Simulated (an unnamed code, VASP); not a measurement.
## LiGeN in VASP and in the unnamed code

```
CELL_PARAMETERS angstrom
-1.91227 1.95811 3.80897
1.91227 -1.95811 3.80897
1.91227 1.95811 -3.80897
ATOMIC_POSITIONS crystal
Li 0.00000 0.00000 0.00000
Ge 0.50000 0.50000 0.00000
N 0.50000 0.00000 0.50000
```

Alike in both runs: task relaxation of cell and atoms; functional PBE; k mesh 16 × 16 × 16; occupations gaussian, width 0.1 eV; no spin polarisation.

|  | VASP | unnamed code |
| --- | --- | --- |
| version | VASP 6.6.1 | unnamed code |
| potentials or method | VASP PAW PBE potentials, release 64 (Li_sv, Ge_d, N) | scalar-relativistic, plane waves, PAW |
| plane-wave cutoff (eV) | 750 | 420 |
| valence electrons in the cell | 22 | 22 |

```tsv
	VASP	unnamed code	unnamed code less VASP
gap on the k mesh at the Fermi level, each at its own relaxed structure (eV)	none	none	-
relaxed volume (Å³/atom)	18.83	19.02	+0.196
relaxed length of the cell vector where the two differ most in proportion (Å)	4.651	4.681	+0.0309
```

A gap of «none» marks a metal or a gap that the smearing closes.

How long it took:

|  | VASP | unnamed code |
| --- | --- | --- |
| wall time | not given | 219 s |
| run on | 4 cores (one MPI rank each) | 1 thread |
| processor | Intel Xeon Platinum 8259CL (Skylake/Cascade Lake) | Arm Neoverse V1 |
| launch command | `mpirun -np 4 vasp_std > vasp.out` | `dft run input.yaml --threads 1 --pin off --max-ram 2560MiB --backend cpu --events-out ev --progress --plain --runs-dir out` |

Each run was timed once on a shared host, so it is rough. The unnamed code's time covers its whole relaxation, of 6 steps. The unnamed code was a development build. These times show the scale of the cost.
